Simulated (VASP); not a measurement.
# Be3CdO4 (P4/mmm) in VASP: single point with PBE

Aim: the single point of Be3CdO4 with PBE.

Program: VASP 6.6.1. These are calculated values, not measurements. Logs are shortened: lines on timing, memory, paths and dates and some standing lists are left out, and cuts for length are marked.

### Step 1. The cell of the first run

The structure is tetragonal, space group P4/mmm (No. 123). The conventional cell has a = 3.039 Å, b = 3.039 Å, c = 7.791 Å, α = 90.00°, β = 90.00°, γ = 90.00°. Be (site symmetry 4mm) has 5 O at 1.55 to 2.15 Å within 2.2 Å. Be (site symmetry 4/mmm) has 6 O at 1.58 to 2.15 Å within 2.2 Å. Within 2.8 Å of Cd (site symmetry 4/mmm) lie 6 O at 2.15 to 2.32 Å. O (site symmetry 4mm) has 5 Be at 1.58 to 2.15 Å within 2.2 Å. O (site symmetry 4/mmm) has 4 Cd at 2.15 Å and 2 Be at 2.34 Å within 2.8 Å. Within 2.2 Å of O (site symmetry 4/mmm) lie 6 Be at 1.55 to 2.15 Å.

The cell was generated, and may not be a known phase.

### Step 2. Single point, PBE

INCAR

```
SYSTEM = Be3CdO4
PREC     = Accurate       ! precision mode
ENCUT    = 600            ! plane-wave cutoff, eV
EDIFF    = 1E-6           ! SCF threshold, eV
ISMEAR   = 0              ! smearing method
SIGMA    = 0.15           ! smearing width, eV
LREAL    = .FALSE.        ! projectors in reciprocal space
LASPH    = .TRUE.         ! aspherical terms in the spheres
NELM     = 120            ! most SCF steps
ALGO     = Normal         ! electronic algorithm
ISIF     = 2              ! what is computed and relaxed
LWAVE    = .FALSE.        ! write WAVECAR
LCHARG   = .FALSE.        ! write CHGCAR
GGA      = PE             ! functional
NBANDS   = 31             ! bands
GGA_COMPAT= .FALSE.
```

KPOINTS

```
Automatic mesh
0
G
  4 4 2
  0 0 0
```

POSCAR

```
Be3CdO4
1.0
    3.0391509652      0.0000000000      0.0000000000
    0.0000000000      3.0391509652      0.0000000000
    0.0000000000      0.0000000000      7.7905202928
Be Cd O
3 1 4
Direct
    0.5000000000      0.5000000000      0.6992196249
    0.0000000000      0.0000000000      0.5000000000
    0.5000000000      0.5000000000      0.3007803751
    0.0000000000      0.0000000000      0.0000000000
    0.0000000000      0.0000000000      0.2975450227
    0.5000000000      0.5000000000      0.0000000000
    0.0000000000      0.0000000000      0.7024549773
    0.5000000000      0.5000000000      0.5000000000
```

Potentials or basis: VASP PAW PBE potentials, release 64 (Be, Cd, O).

Started as:

```bash
cat potpaw_PBE.64/Be/POTCAR potpaw_PBE.64/Cd/POTCAR potpaw_PBE.64/O/POTCAR > POTCAR
mpirun -np 1 vasp_std > vasp.out
```

OUTCAR:

```text
SYSTEM = Be3CdO4
   PREC = Accurate
   ENCUT = 600
   EDIFF = 1E-6
   ISMEAR = 0
   LREAL = .FALSE.
   LASPH = .TRUE.
   NELM = 120
   ISIF = 2
   GGA = PE

 ion  position               nearest neighbor table
   1  0.500  0.500  0.699-   8 1.55   7 2.15   7 2.15   7 2.15   7 2.15
   2  0.000  0.000  0.500-   5 1.58   7 1.58   8 2.15   8 2.15   8 2.15   8 2.15
   3  0.500  0.500  0.301-   8 1.55   5 2.15   5 2.15   5 2.15   5 2.15
   4  0.000  0.000  0.000-   6 2.15   6 2.15   6 2.15   6 2.15   7 2.32   5 2.32
   5  0.000  0.000  0.298-   2 1.58   3 2.15   3 2.15   3 2.15   3 2.15   4 2.32
   6  0.500  0.500  0.000-   4 2.15   4 2.15   4 2.15   4 2.15
   7  0.000  0.000  0.702-   2 1.58   1 2.15   1 2.15   1 2.15   1 2.15   4 2.32
   8  0.500  0.500  0.500-   1 1.55   3 1.55   2 2.15   2 2.15   2 2.15   2 2.15

  LATTYP: Found a simple tetragonal cell.
 ALAT       =     3.0391509652
 C/A-ratio  =     2.5633870716

  Lattice vectors:

 A1 = (   3.0391509652,   0.0000000000,   0.0000000000)
 A2 = (   0.0000000000,   3.0391509652,   0.0000000000)
 A3 = (   0.0000000000,   0.0000000000,   7.7905202928)

Analysis of symmetry for initial positions (statically):
=====================================================================
 Subroutine PRICEL returns:
 Original cell was already a primitive cell.

 Routine SETGRP: Setting up the symmetry group for a
 simple tetragonal supercell.

 Subroutine GETGRP returns: Found 16 space group operations
 (whereof 16 operations were pure point group operations)
 out of a pool of 16 trial point group operations.

The static configuration has the point symmetry D_4h.

Analysis of symmetry for dynamics (positions and initial velocities):
=====================================================================
 Subroutine PRICEL returns:
 Original cell was already a primitive cell.

 Routine SETGRP: Setting up the symmetry group for a
 simple tetragonal supercell.

 Subroutine GETGRP returns: Found 16 space group operations
 (whereof 16 operations were pure point group operations)
 out of a pool of 16 trial point group operations.

The dynamic configuration has the point symmetry D_4h.

 Subroutine INISYM returns: Found 16 space group operations
 (whereof 16 operations are pure point group operations),
 and found     1 'primitive' translations

----------------------------------------------------------------------------------------

                                     Primitive cell

  volume of cell :      71.9567

  direct lattice vectors                    reciprocal lattice vectors
     3.039150965  0.000000000  0.000000000     0.329039265  0.000000000  0.000000000
     0.000000000  3.039150965  0.000000000     0.000000000  0.329039265  0.000000000
     0.000000000  0.000000000  7.790520293     0.000000000  0.000000000  0.128361132

  length of vectors
     3.039150965  3.039150965  7.790520293     0.329039265  0.329039265  0.128361132

  position of ions in fractional coordinates (direct lattice)
     0.500000000  0.500000000  0.699219625
     0.000000000  0.000000000  0.500000000
     0.500000000  0.500000000  0.300780375
     0.000000000  0.000000000  0.000000000
     0.000000000  0.000000000  0.297545023
     0.500000000  0.500000000  0.000000000
     0.000000000  0.000000000  0.702454977
     0.500000000  0.500000000  0.500000000

  ion indices of the primitive-cell ions
   primitive index   ion index
                 1           1
                 2           2
                 3           3
                 4           4
                 5           5
                 6           6
                 7           7
                 8           8

----------------------------------------------------------------------------------------

 KPOINTS: Automatic mesh

Automatic generation of k-mesh.
 Grid dimensions read from file:
 generate k-points for:    4    4    2

 Generating k-lattice:

  Cartesian coordinates                     Fractional coordinates (reciprocal lattice)
     0.082259816  0.000000000  0.000000000     0.250000000  0.000000000  0.000000000
     0.000000000  0.082259816  0.000000000     0.000000000  0.250000000  0.000000000
     0.000000000  0.000000000  0.064180566     0.000000000  0.000000000  0.500000000

  Length of vectors
     0.082259816  0.082259816  0.064180566

  Shift w.r.t. Gamma in fractional coordinates (k-lattice)
     0.000000000  0.000000000  0.000000000

 Subroutine IBZKPT returns following result:
 ===========================================

 Found     12 irreducible k-points:

 Following reciprocal coordinates:
            Coordinates               Weight
  0.000000  0.000000  0.000000      1.000000
  0.250000  0.000000  0.000000      4.000000
  0.500000  0.000000  0.000000      2.000000
  0.250000  0.250000  0.000000      4.000000
  0.500000  0.250000  0.000000      4.000000
  0.500000  0.500000  0.000000      1.000000
  0.000000  0.000000  0.500000      1.000000
  0.250000  0.000000  0.500000      4.000000
  0.500000  0.000000  0.500000      2.000000
  0.250000  0.250000  0.500000      4.000000
  0.500000  0.250000  0.500000      4.000000
  0.500000  0.500000  0.500000      1.000000
   k-points           NKPTS =     12   k-points in BZ     NKDIM =     12   number of bands    NBANDS=     31
   number of dos      NEDOS =    301   number of ions     NIONS =      8
   total plane-waves  NPLWV =  36864
   dimension x,y,z NGX =    24 NGY =   24 NGZ =   64
   dimension x,y,z NGXF=    48 NGYF=   48 NGZF=  128
   ions per type =               3   1   4
   NGX,Y,Z   is equivalent  to a cutoff of  13.13, 13.13, 13.66 a.u.
   NGXF,Y,Z  is equivalent  to a cutoff of  26.26, 26.26, 27.31 a.u.
 SYSTEM =  Be3CdO4
   PREC   = accura    normal or accurate (medium, high low for compatibility)
   ISTART =      0    job   : 0-new  1-cont  2-samecut
   ICHARG =      2    charge: 1-file 2-atom 10-const
   ISPIN  =      1    spin polarized calculation?
   LNONCOLLINEAR =      F non collinear calculations
   LSORBIT =      F    spin-orbit coupling
   LASPH  =      T    aspherical Exc in radial PAW
   ENCUT  =  600.0 eV  44.10 Ry    6.64 a.u.   6.07  6.07 15.56*2*pi/ulx,y,z
   NELM   =    120;   NELMIN=  2; NELMDL= -5     # of ELM steps
   EDIFF  = 0.1E-05   stopping-criterion for ELM
   LREAL  =      F    real-space projection
   EDIFFG = 0.1E-04   stopping-criterion for IOM
   NSW    =      0    number of steps for IOM
   IBRION =     -1    ionic relax: 0-MD 1-quasi-New 2-CG
   NFREE  =      0    steps in history (QN), initial steepest desc. (CG)
   ISIF   =      2    stress and relaxation
   ISYM   =      2    0-nonsym 1-usesym 2-fastsym
   POTIM  = 0.5000    time-step for ionic-motion
   TEBEG  =    0.0;   TEEND  =   0.0 temperature during run
   PSTRESS=    0.0 pullay stress
   NELECT =      42.0000    total number of electrons
   NUPDOWN=      -1.0000    fix difference up-down
   EMIN   =  10.00;   EMAX   =-10.00  energy-range for DOS
   EFERMI =   0.00;   METHOD = LEGACY
   ISMEAR =     0;   SIGMA  =   0.15  broadening in eV -4-tet -1-fermi 0-gaus
   EFERMI_NEDOS =   21; number of points for ismear=-14 and -15
   IALGO  =     38    algorithm
   IMIX   =      4    mixing-type and parameters
     AMIX     =   0.40;   BMIX     =  1.00
     AMIX_MAG =   1.60;   BMIX_MAG =  1.00
  volume/ion in A,a.u.               =       8.99        60.70
  Fermi-wavevector in a.u.,A,eV,Ry     =   1.368152  2.585432 25.467917  1.871839
  Thomas-Fermi vector in A             =   2.494141
   LORBIT       =      0    0 simple, 1 ext, 2 COOP (PROOUT), +10 PAW based schemes
   GGA     = PE    functional components
   LHFCALC =     F    Hartree Fock is set to
   AEXX    =    0.0000 exact exchange contribution
   IVDW    =     0    specifies the selected vdW correction
   LEPSILON=     F    determine dielectric tensor
   LRPA    =     F    only Hartree local field effects (RPA)
 non-spin polarized calculation
 Gauss-broadening in eV      SIGMA  =   0.15
  energy-cutoff  :      600.00
  volume of cell :       71.96
 maximum number of plane-waves:      2440
   NGX = 13   NGY = 13   NGZ = 31

 number of electron      42.0000005 magnetization

 Free energy of the ion-electron system (eV)
  ---------------------------------------------------
  ext. energy  EPLUGINS =         0.00000000
  ---------------------------------------------------
  free energy    TOTEN  =       -44.42993593 eV

  energy without entropy =      -44.42993361  energy(sigma->0) =      -44.42993477

 E-fermi :   5.3309     XC(G=0): -11.1995

 val. band max:        4.8795598161   @ k =   0.5000   0.0000   0.0000
 cond. band min:       5.7489054907   @ k =   0.0000   0.0000   0.0000
 fundamental gap:      0.8693456746
 Fermi energy:         5.3308619394

 k-point     1 :       0.0000    0.0000    0.0000
  band No.  band energies     occupation
      1     -15.7409      2.00000
      2     -14.2319      2.00000
      3     -14.0626      2.00000
      4     -13.1583      2.00000
      5      -3.1308      2.00000
      6      -2.8039      2.00000
[... 23 lines left out ...]
     30      15.4174      0.00000
     31      15.4174      0.00000

 k-point     2 :       0.2500    0.0000    0.0000
  band No.  band energies     occupation
      1     -15.3511      2.00000
      2     -14.0449      2.00000
      3     -13.7579      2.00000
      4     -13.3052      2.00000
      5      -3.4016      2.00000
      6      -3.0028      2.00000
[... 23 lines left out ...]
     30      14.4782      0.00000
     31      15.1480      0.00000

 k-point     3 :       0.5000    0.0000    0.0000
  band No.  band energies     occupation
      1     -14.7240      2.00000
      2     -13.8829      2.00000
      3     -13.8427      2.00000
      4     -13.2237      2.00000
      5      -4.1478      2.00000
      6      -3.6881      2.00000
[... 23 lines left out ...]
     30      13.6071      0.00000
     31      13.6928      0.00000

 k-point     4 :       0.2500    0.2500    0.0000
  band No.  band energies     occupation
      1     -15.0126      2.00000
      2     -13.8590      2.00000
      3     -13.6368      2.00000
      4     -13.3273      2.00000
      5      -3.5408      2.00000
      6      -2.9545      2.00000
[... 23 lines left out ...]
     30      13.9457      0.00000
     31      15.0034      0.00000

 k-point     5 :       0.5000    0.2500    0.0000
  band No.  band energies     occupation
      1     -14.5310      2.00000
      2     -13.6653      2.00000
      3     -13.6583      2.00000
      4     -13.3401      2.00000
      5      -3.3175      2.00000
      6      -3.2807      2.00000
[... 23 lines left out ...]
     30      13.8221      0.00000
     31      14.6046      0.00000
[... 134 lines left out ...]
     30      13.4282      0.00000
     31      13.7382      0.00000

 k-point    10 :       0.2500    0.2500    0.5000
  band No.  band energies     occupation
      1     -15.0036      2.00000
      2     -13.9570      2.00000
      3     -13.4509      2.00000
      4     -13.4220      2.00000
      5      -3.5419      2.00000
      6      -2.9195      2.00000
[... 23 lines left out ...]
     30      13.9628      0.00000
     31      14.6425      0.00000

 k-point    11 :       0.5000    0.2500    0.5000
  band No.  band energies     occupation
      1     -14.5310      2.00000
      2     -13.7029      2.00000
      3     -13.6202      2.00000
      4     -13.3401      2.00000
      5      -3.2576      2.00000
      6      -3.2506      2.00000
[... 23 lines left out ...]
     30      13.8168      0.00000
     31      14.7155      0.00000

 k-point    12 :       0.5000    0.5000    0.5000
  band No.  band energies     occupation
      1     -14.3222      2.00000
      2     -13.5039      2.00000
      3     -13.4523      2.00000
      4     -13.3816      2.00000
      5      -3.2424      2.00000
      6      -3.2424      2.00000
[... 23 lines left out ...]
     30      14.4074      0.00000
     31      14.4074      0.00000

------------------------ aborting loop because EDIFF is reached ----------------------------------------

  FORCE on cell =-STRESS in cart. coord.  units (eV):
  Direction    XX          YY          ZZ          XY          YZ          ZX
  --------------------------------------------------------------------------------------
  -------------------------------------------------------------------------------------
  Total        0.6762535      0.6762535      0.0640523      0.0000000      0.0000000     -0.0000000
  in kB       15.0573686     15.0573686      1.4261796      0.0000000      0.0000000     -0.0000000
  external PRESSURE =      10.5136390 kB  Pullay stress =       0.0000000 kB

 VOLUME and BASIS-vectors are now :
 -----------------------------------------------------------------------------
  energy-cutoff  :      600.00
  volume of cell :       71.96
      direct lattice vectors                 reciprocal lattice vectors
     3.039150965  0.000000000  0.000000000     0.329039265  0.000000000  0.000000000
     0.000000000  3.039150965  0.000000000     0.000000000  0.329039265  0.000000000
     0.000000000  0.000000000  7.790520293     0.000000000  0.000000000  0.128361132

 POSITION                                       TOTAL-FORCE (eV/Angst)
 -----------------------------------------------------------------------------------
      1.51958      1.51958      5.44728        -0.000000     -0.000000      0.046925
      0.00000      0.00000      3.89526         0.000000     -0.000000      0.000000
      1.51958      1.51958      2.34324         0.000000      0.000000     -0.046925
      0.00000      0.00000      0.00000         0.000000     -0.000000      0.000000
      0.00000      0.00000      2.31803         0.000000     -0.000000      0.048822
      1.51958      1.51958      0.00000         0.000000     -0.000000      0.000000
      0.00000      0.00000      5.47249        -0.000000     -0.000000     -0.048822
      1.51958      1.51958      3.89526         0.000000     -0.000000      0.000000
 -----------------------------------------------------------------------------------
    total drift:                                0.000000     -0.000000     -0.000000

  FREE ENERGIE OF THE ION-ELECTRON SYSTEM (eV)
  ---------------------------------------------------
  free  energy   TOTEN  =       -44.4299359342 eV

  energy  without entropy=      -44.4299336123  energy(sigma->0) =      -44.42993477
```

Wall time 28 s (1 thread of Intel Xeon 8481C, shared host); peak memory 0.2 GiB.

What came out:

- Free energy: -44.4299 eV
- Pressure: 1.1 GPa
- Largest force: 0.049 eV/Å
- Band gap on the k mesh: 0.87 eV (least direct gap 2.93 eV)

Forces in eV/Å, atoms in the order of the input:
```
Be   0.000  0.000  0.047
Be   0.000  0.000  0.000
Be   0.000  0.000 -0.047
Cd   0.000  0.000  0.000
O    0.000  0.000  0.049
O    0.000  0.000  0.000
O    0.000  0.000 -0.049
O    0.000  0.000  0.000
```

Stress tensor (GPa, compression positive):
```
1.51 0.00 0.00
0.00 1.51 0.00
0.00 0.00 0.14
```

Caveat: the k points lie up to 0.52 Å⁻¹ apart. A k mesh can miss the band edges.
